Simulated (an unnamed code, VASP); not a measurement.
# One calculation of CO2, two programs

```
C O
1.0
    10.70000    0.00000    0.00000
     0.00000   10.90000    0.00000
     0.00000    0.00000    9.40000
C O
1 2
Direct
  0.50000 0.50000 0.50000
  0.57726 0.57584 0.50000
  0.42274 0.42416 0.50000
```

Alike in both runs: task relaxation of the atoms; functional PBE; dispersion D3(BJ); k mesh 1 × 1 × 1; occupations gaussian, width 0.01 eV; no spin polarisation.

|  | VASP | unnamed code |
| --- | --- | --- |
| version | VASP 6.6.1 | unnamed code |
| potentials or method | VASP PAW PBE potentials, release 64 (C, O) | scalar-relativistic, plane waves, PAW |
| plane-wave cutoff (eV) | 520 | 420 |
| valence electrons in the cell | 16 | 16 |

```tsv
	VASP	unnamed code	unnamed code less VASP
gap on the k mesh at the Fermi level, each at its own relaxed structure (eV)	7.97	7.99	+0.025
```

The unnamed code's warnings: structure snapped to symmetry.

Noted on VASP's run: the standard files for N, O and F lose accuracy on very short bonds.

Time and hardware:

|  | VASP | unnamed code |
| --- | --- | --- |
| wall time | not given | 4.6 s |
| run on | 1 core | 2 threads |
| processor | virtual AMD Turin | Arm Neoverse V1 |
| launch command | `mpirun -np 1 vasp_gam > vasp.out` | `dft run input.yaml --threads 2 --pin off --max-ram 5120MiB --backend cpu --events-out ev --progress --plain --runs-dir out` |

Each run was timed once on a shared host, so it is rough. The unnamed code's time covers its whole relaxation, of 3 steps. The unnamed code was a development build. These times show the scale of the cost.
